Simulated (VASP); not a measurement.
The system is PtS2.

```
CELL_PARAMETERS angstrom
3.70180 0.00000 0.00000
-1.85090 3.20585 0.00000
0.00000 0.00000 6.33420
ATOMIC_POSITIONS crystal
Pt 0.00000 0.00000 0.00000
S 0.33333 0.66667 0.18895
S 0.66667 0.33333 0.81105
```

```yaml
Program: VASP 6.6.1
Task: relaxation of the atoms
Functional: PBE
Potentials_or_basis: VASP PAW PBE potentials, release 64 (Pt, S)
Cutoff: 520 eV
k_mesh: 9 × 9 × 4
Occupations: gaussian, width 0.05 eV
Spin: no spin polarisation
```

At the start: pressure -5.7 GPa; volume 25.06 Å³/atom.

Where does the relaxation end?

Over 3 steps the energy falls by 5.8 meV/atom at a fixed cell; space group P-3m1 (No. 164, to 0.1 Å) before and after.

The path:
| step | energy change (eV) | largest force (eV/Å) | pressure (GPa) |
| --- | --- | --- | --- |
| 1 | 0.0000 | 0.4303 | -5.72 |
| 2 | -0.0133 | 0.2080 | -4.76 |
| 3 | -0.0173 | 0.0085 | -3.88 |

Final structure:
```
Pt S
1.0
     3.70180    0.00000    0.00000
    -1.85090    3.20585    0.00000
     0.00000    0.00000    6.33420
Pt S
1 2
Direct
  0.00000 0.00000 0.00000
  0.33333 0.66667 0.18279
  0.66667 0.33333 0.81721
```

Caveat: this functional lacks dispersion, which binds layers or chains, so the pressure and a relaxed spacing across them are unreliable.

Timing: the PBE relaxation behind this (3 atoms in its input) took 2 min of wall time on one MPI rank of Intel Xeon 8481C. Command: `mpirun -np 1 vasp_std > vasp.out`. The host was shared with other jobs.
